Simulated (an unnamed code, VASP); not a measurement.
CuO in VASP and in the unnamed code

```
Cu O
1.0
     0.00000    2.32725    2.32725
     2.32725    0.00000    2.32725
     2.32725    2.32725    0.00000
Cu O
1 1
Direct
  0.00000 0.00000 0.00000
  0.25000 0.25000 0.25000
```

Alike in both runs: task relaxation of cell and atoms; functional LDA; k mesh 10 × 10 × 10; occupations fermi-dirac, width 0.05 eV; no spin polarisation.

|  | VASP | unnamed code |
| --- | --- | --- |
| version | VASP 6.6.1 | unnamed code |
| potentials or method | VASP PAW LDA potentials, release 64 (Cu, O) | unnamed-code PAW |
| plane-wave cutoff (eV) | 600 | 420 |
| valence electrons in the cell | 17 | 25 |

VASP gave:

```
gap on the k mesh at the Fermi level, each at its own relaxed structure (eV) : none
relaxed volume (Å³/atom)                                                     : 10.64
relaxed cell length with the largest relative difference (Å)                 : 3.110
```

Problem. What did the unnamed code give for the same quantities?

Solution. gap on the k mesh at the Fermi level, each at its own relaxed structure (eV): none; relaxed volume (Å³/atom): 10.59; relaxed cell length with the largest relative difference (Å): 3.105.

LDA's correlation is that of Perdew and Zunger in VASP and of Perdew and Wang (1992) in the unnamed code. A gap of «none» marks a metal or a gap that the smearing closes. VASP's potentials hold 17 valence electrons a cell and the unnamed code's 25, so a difference there can come from the potentials and not from the codes.

Noted on VASP's run: the volume moved by over 15 %. Noted on the unnamed code's run: the volume moved by over 15 %; the plane-wave basis is chosen anew once the cell has moved, so the energies of steps on either side of that aren't comparable.

How long it took:

- unnamed code: 10 s of wall time on 2 threads of an Arm Neoverse V1, started by `dft run input.yaml --threads 2 --pin off --max-ram 5632MiB --backend cpu --events-out ev --progress --plain --runs-dir out`.

Each run was timed once on a shared host, so it is rough. The unnamed code's time covers its whole relaxation, of 8 steps. The unnamed code was a development build.
